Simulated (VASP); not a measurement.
# Ge (P1) in VASP: single point with PBEsol

Aim: the single point of Ge with PBEsol.

Program: VASP 6.6.1. These are calculated values, not measurements. Logs are shortened: lines on timing, memory, paths and dates and some standing lists are left out, and cuts for length are marked.

## 1. The cell of the first run

The typed cell holds 4 atoms: a = 3.797 Å, b = 3.797 Å, c = 6.249 Å, α = 90.00°, β = 90.00°, γ = 120.00°.

## 2. Single point, PBEsol (atom 3 (Ge) moved by (-0.150, -0.150) A along x and z)

The input, INCAR:

```
PREC = Accurate
ENCUT = 520
EDIFF = 1E-7
ISMEAR = 0
SIGMA = 0.15
LREAL = False
LASPH = True
NELM = 100
ALGO = Fast
ISIF = 2
LWAVE = False
LCHARG = False
GGA = PS
NBANDS = 36
```

The input, KPOINTS:

```
Automatic mesh
0
Gamma
  12 12 8
```

The input, POSCAR:

```
Ge
1.0
    3.7970528728      0.0000000000      0.0000000000
   -1.8985264364      3.2883442473      0.0000000000
    0.0000000000      0.0000000000      6.2493425316
Ge
4
Direct
    0.0000000000      0.0000000000      0.0711500000
    0.0000000000      0.0000000000      0.5711500000
    0.2938290112      0.6666666667      0.7971474751
    0.6666666667      0.3333333333      0.3211500000
```

Potentials or basis: VASP PAW PBE potentials, release 64 (Ge_d).

The run is started by

```
$ cat potpaw_PBE.64/Ge_d/POTCAR > POTCAR
$ mpirun -np 1 vasp_std > vasp.out
```

OUTCAR:

```text
PREC = Accurate
   ENCUT = 520
   EDIFF = 1E-7
   ISMEAR = 0
   LREAL = False
   LASPH = True
   NELM = 100
   ISIF = 2
   GGA = PS

 ion  position               nearest neighbor table
   1  0.000  0.000  0.071-   3 2.68   4 2.69   4 2.69   4 2.69   3 2.79   3 2.89
   2  0.000  0.000  0.571-   3 2.50   3 2.61   4 2.69   4 2.69   4 2.69   3 2.72
   3  0.294  0.667  0.797-   2 2.50   2 2.61   1 2.68   2 2.72   1 2.79   1 2.89
   4  0.667  0.333  0.321-   1 2.69   2 2.69   1 2.69   2 2.69   1 2.69   2 2.69

  LATTYP: Found a hexagonal cell.
 ALAT       =     3.7970528728
 C/A-ratio  =     1.6458402716

  Lattice vectors:

 A1 = (   3.7970528728,   0.0000000000,   0.0000000000)
 A2 = (  -1.8985264364,   3.2883442473,   0.0000000000)
 A3 = (   0.0000000000,   0.0000000000,   6.2493425316)

Analysis of symmetry for initial positions (statically):
=====================================================================
 Subroutine PRICEL returns:
 Original cell was already a primitive cell.

 Routine SETGRP: Setting up the symmetry group for a
 hexagonal supercell.

 Subroutine GETGRP returns: Found  1 space group operations
 (whereof  1 operations were pure point group operations)
 out of a pool of 24 trial point group operations.

The static configuration has the point symmetry C_1 .

Analysis of symmetry for dynamics (positions and initial velocities):
=====================================================================
 Subroutine PRICEL returns:
 Original cell was already a primitive cell.

 Routine SETGRP: Setting up the symmetry group for a
 hexagonal supercell.

 Subroutine GETGRP returns: Found  1 space group operations
 (whereof  1 operations were pure point group operations)
 out of a pool of 24 trial point group operations.

The dynamic configuration has the point symmetry C_1 .

 Subroutine INISYM returns: Found  1 space group operations
 (whereof  1 operations are pure point group operations),
 and found     1 'primitive' translations

----------------------------------------------------------------------------------------

                                     Primitive cell

  volume of cell :      78.0294

  direct lattice vectors                    reciprocal lattice vectors
     3.797052873  0.000000000  0.000000000     0.263362148  0.152052207  0.000000000
    -1.898526436  3.288344247  0.000000000     0.000000000  0.304104414  0.000000000
     0.000000000  0.000000000  6.249342532     0.000000000  0.000000000  0.160016833

  length of vectors
     3.797052873  3.797052873  6.249342532     0.304104414  0.304104414  0.160016833

  position of ions in fractional coordinates (direct lattice)
     0.000000000  0.000000000  0.071150000
     0.000000000  0.000000000  0.571150000
     0.293829011  0.666666667  0.797147475
     0.666666667  0.333333333  0.321150000

  ion indices of the primitive-cell ions
   primitive index   ion index
                 1           1
                 2           2
                 3           3
                 4           4

----------------------------------------------------------------------------------------

 KPOINTS: Automatic mesh

Automatic generation of k-mesh.
 Grid dimensions read from file:
 generate k-points for:   12   12    8

 Generating k-lattice:

  Cartesian coordinates                     Fractional coordinates (reciprocal lattice)
     0.021946846  0.012671017  0.000000000     0.083333333  0.000000000  0.000000000
     0.000000000  0.025342034  0.000000000     0.000000000  0.083333333  0.000000000
     0.000000000  0.000000000  0.020002104     0.000000000  0.000000000  0.125000000

  Length of vectors
     0.025342034  0.025342034  0.020002104

  Shift w.r.t. Gamma in fractional coordinates (k-lattice)
     0.000000000  0.000000000  0.000000000

 Subroutine IBZKPT returns following result:
 ===========================================

 Found    580 irreducible k-points:

 Following reciprocal coordinates:
            Coordinates               Weight
  0.000000  0.000000  0.000000      1.000000
  0.083333  0.000000  0.000000      2.000000
  0.000000  0.083333  0.000000      2.000000
 -0.083333  0.083333  0.000000      2.000000
  0.166667  0.000000  0.000000      2.000000
  0.000000  0.166667  0.000000      2.000000
[... 16 lines left out ...]
  0.166667  0.083333  0.000000      2.000000
 -0.083333  0.250000  0.000000      2.000000
 [... further k-points ...]
   k-points           NKPTS =    580   k-points in BZ     NKDIM =    580   number of bands    NBANDS=     36
   number of dos      NEDOS =    301   number of ions     NIONS =      4
   total plane-waves  NPLWV =  37632
   dimension x,y,z NGX =    28 NGY =   28 NGZ =   48
   dimension x,y,z NGXF=    56 NGYF=   56 NGZF=   96
   ions per type =               4
   NGX,Y,Z   is equivalent  to a cutoff of  12.26, 12.26, 12.77 a.u.
   NGXF,Y,Z  is equivalent  to a cutoff of  24.52, 24.52, 25.54 a.u.
 SYSTEM =  unknown system
   PREC   = accura    normal or accurate (medium, high low for compatibility)
   ISTART =      0    job   : 0-new  1-cont  2-samecut
   ICHARG =      2    charge: 1-file 2-atom 10-const
   ISPIN  =      1    spin polarized calculation?
   LNONCOLLINEAR =      F non collinear calculations
   LSORBIT =      F    spin-orbit coupling
   LASPH  =      T    aspherical Exc in radial PAW
   ENCUT  =  520.0 eV  38.22 Ry    6.18 a.u.   7.06  7.06 11.62*2*pi/ulx,y,z
   NELM   =    100;   NELMIN=  2; NELMDL= -5     # of ELM steps
   EDIFF  = 0.1E-06   stopping-criterion for ELM
   LREAL  =      F    real-space projection
   EDIFFG = 0.1E-05   stopping-criterion for IOM
   NSW    =      0    number of steps for IOM
   IBRION =     -1    ionic relax: 0-MD 1-quasi-New 2-CG
   NFREE  =      0    steps in history (QN), initial steepest desc. (CG)
   ISIF   =      2    stress and relaxation
   ISYM   =      2    0-nonsym 1-usesym 2-fastsym
   POTIM  = 0.5000    time-step for ionic-motion
   TEBEG  =    0.0;   TEEND  =   0.0 temperature during run
   PSTRESS=    0.0 pullay stress
   NELECT =      56.0000    total number of electrons
   NUPDOWN=      -1.0000    fix difference up-down
   EMIN   =  10.00;   EMAX   =-10.00  energy-range for DOS
   EFERMI =   0.00;   METHOD = LEGACY
   ISMEAR =     0;   SIGMA  =   0.15  broadening in eV -4-tet -1-fermi 0-gaus
   EFERMI_NEDOS =   21; number of points for ismear=-14 and -15
   IALGO  =     68    algorithm
   IMIX   =      4    mixing-type and parameters
     AMIX     =   0.40;   BMIX     =  1.00
     AMIX_MAG =   1.60;   BMIX_MAG =  1.00
  volume/ion in A,a.u.               =      19.51       131.64
  Fermi-wavevector in a.u.,A,eV,Ry     =   1.465721  2.769812 29.229929  2.148339
  Thomas-Fermi vector in A             =   2.581544
   LORBIT       =      0    0 simple, 1 ext, 2 COOP (PROOUT), +10 PAW based schemes
   GGA     = PS    functional components
   LHFCALC =     F    Hartree Fock is set to
   AEXX    =    0.0000 exact exchange contribution
   IVDW    =     0    specifies the selected vdW correction
   LEPSILON=     F    determine dielectric tensor
   LRPA    =     F    only Hartree local field effects (RPA)
 non-spin polarized calculation
 RMM-DIIS sequential band-by-band and
 Gauss-broadening in eV      SIGMA  =   0.15
  energy-cutoff  :      520.00
  volume of cell :       78.03
 maximum number of plane-waves:      2118
   NGX = 15   NGY = 15   NGZ = 23

 number of electron      55.9999988 magnetization

 Free energy of the ion-electron system (eV)
  ---------------------------------------------------
  ext. energy  EPLUGINS =         0.00000000
  ---------------------------------------------------
  free energy    TOTEN  =       -18.77620861 eV

  energy without entropy =      -18.75805574  energy(sigma->0) =      -18.76713217

 E-fermi :   6.1076     XC(G=0): -11.1322

 val. band max:        6.1066900736   @ k =   0.0000   0.0000   0.2500
 cond. band min:       6.1077474339   @ k =  -0.4167   0.5000   0.0000
 fundamental gap:      0.0010573603
 Fermi energy:         6.1076074445

 k-point     1 :       0.0000    0.0000    0.0000
  band No.  band energies     occupation
      1     -18.5852      2.00000
      2     -18.5540      2.00000
      3     -18.5290      2.00000
      4     -18.5248      2.00000
      5     -18.5107      2.00000
      6     -18.4232      2.00000
[... 28 lines left out ...]
     35      11.5187      0.00000
     36      11.8710      0.00000

 k-point     2 :       0.0833    0.0000    0.0000
  band No.  band energies     occupation
      1     -18.5838      2.00000
      2     -18.5502      2.00000
      3     -18.5268      2.00000
      4     -18.5218      2.00000
      5     -18.5089      2.00000
      6     -18.4267      2.00000
[... 28 lines left out ...]
     35      11.5328      0.00000
     36      12.1288      0.00000

 k-point     3 :       0.0000    0.0833    0.0000
  band No.  band energies     occupation
      1     -18.5826      2.00000
      2     -18.5511      2.00000
      3     -18.5264      2.00000
      4     -18.5213      2.00000
      5     -18.5090      2.00000
      6     -18.4275      2.00000
[... 28 lines left out ...]
     35      11.4314      0.00000
     36      12.1199      0.00000
[... 742 lines left out ...]
 k-point    23 :       0.1667    0.0833    0.0000
  band No.  band energies     occupation
      1     -18.5779      2.00000
      2     -18.5284      2.00000
      3     -18.5152      2.00000
      4     -18.5067      2.00000
      5     -18.4977      2.00000
      6     -18.4397      2.00000
[... 28 lines left out ...]
     35      11.7285      0.00000
     36      13.0646      0.00000

 k-point    24 :      -0.0833    0.2500    0.0000
  band No.  band energies     occupation
      1     -18.5660      2.00000
      2     -18.5369      2.00000
      3     -18.5103      2.00000
      4     -18.5048      2.00000
      5     -18.4969      2.00000
      6     -18.4439      2.00000
[... 28 lines left out ...]
     35      11.6783      0.00000
     36      13.3197      0.00000

 [... further k-points ...]

------------------------ aborting loop because EDIFF is reached ----------------------------------------

  FORCE on cell =-STRESS in cart. coord.  units (eV):
  Direction    XX          YY          ZZ          XY          YZ          ZX
  --------------------------------------------------------------------------------------
  -------------------------------------------------------------------------------------
  Total        0.2824213      0.2229089      0.4076666     -0.5362642     -0.0674745      0.3698060
  in kB        5.7989547      4.5769885      8.3706178    -11.0111116     -1.3854531      7.5932251
  external PRESSURE =       6.2488537 kB  Pullay stress =       0.0000000 kB

 VOLUME and BASIS-vectors are now :
 -----------------------------------------------------------------------------
  energy-cutoff  :      520.00
  volume of cell :       78.03
      direct lattice vectors                 reciprocal lattice vectors
     3.797052873  0.000000000  0.000000000     0.263362148  0.152052207  0.000000000
    -1.898526436  3.288344247  0.000000000     0.000000000  0.304104414  0.000000000
     0.000000000  0.000000000  6.249342532     0.000000000  0.000000000  0.160016833

 POSITION                                       TOTAL-FORCE (eV/Angst)
 -----------------------------------------------------------------------------------
      0.00000      0.00000      0.44464        -0.150799      0.027987     -0.031039
      0.00000      0.00000      3.56931        -0.447149      0.095853     -0.282632
     -0.15000      2.19223      4.98165         0.661489     -0.106833      0.579855
      1.89853      1.09611      2.00698        -0.063541     -0.017007     -0.266184
 -----------------------------------------------------------------------------------
    total drift:                                0.000512      0.000230      0.001758

  FREE ENERGIE OF THE ION-ELECTRON SYSTEM (eV)
  ---------------------------------------------------
  free  energy   TOTEN  =       -18.7762086082 eV

  energy  without entropy=      -18.7580557361  energy(sigma->0) =      -18.76713217
```

Run time: 26 min. Hardware: 1 thread of Oxide Virtual Turin-like, shared host; peak memory 1 GiB.

What came out:

```
Free energy            : -18.7762 eV
Pressure               : 0.6 GPa
Largest force          : 0.886 eV/Å
Band gap on the k mesh : zero (bands 28 and 29 overlap by 3.87 eV)
```

Forces in eV/Å, atoms in the order of the input:
```
Ge  -0.151  0.028 -0.031
Ge  -0.447  0.096 -0.283
Ge   0.661 -0.107  0.580
Ge  -0.064 -0.017 -0.266
```

Caveat: the cell differs from its parent crystal (atom 3 (Ge) moved by (-0.150, -0.150) A along x and z); the PAW data sets were made with another functional, which shifts forces and pressure a little.
